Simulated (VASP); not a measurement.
# InSb: single point with r2SCAN

The system is InSb.

```
CELL_PARAMETERS angstrom
0.00000 3.31200 3.31200
3.31200 0.00000 3.31200
3.31200 3.31200 0.00000
ATOMIC_POSITIONS crystal
In 0.00000 0.00000 0.00000
Sb 0.25000 0.25000 0.25000
```

| Item | Value |
| --- | --- |
| Program | VASP 6.6.1 |
| Task | single point |
| Functional | r2SCAN |
| Potentials or basis | VASP PAW PBE potentials, release 64 (In_d, Sb) |
| Cutoff | 550 eV |
| k mesh | 6 × 6 × 6 |
| Occupations | fermi-dirac, width 0.02 eV |
| Spin | no spin polarisation |

The pressure is -1.2 GPa and the band gap on the k mesh is zero (filled and empty bands touch).

Levels at points of the mesh, in eV from the Fermi level:
| k point | band 6 | band 7 | band 8 | band 9 | band 10 | band 11 | band 12 | band 13 |
| --- | --- | --- | --- | --- | --- | --- | --- | --- |
| (0.00, 0.00, 0.00) | -10.72 | -0.18 | -0.01 | -0.01 | -0.01 | 3.21 | 3.21 | 3.21 |
| (0.50, 0.00, 0.00) | -9.43 | -5.48 | -0.96 | -0.96 | 0.69 | 4.07 | 4.07 | 6.46 |
| (0.50, 0.50, 0.00) | -8.86 | -5.80 | -2.15 | -2.15 | 1.56 | 1.66 | 8.31 | 8.31 |

Wall time 56 s on 1 thread of Intel Xeon 8481C (shared host), peak memory 0.23 GiB.

Caveat: semilocal functionals underestimate gaps, and a narrow one can read as zero; the PAW data sets were made with another functional, which shifts forces and pressure a little; spin-orbit coupling is left out, which moves the levels of the heavy elements.
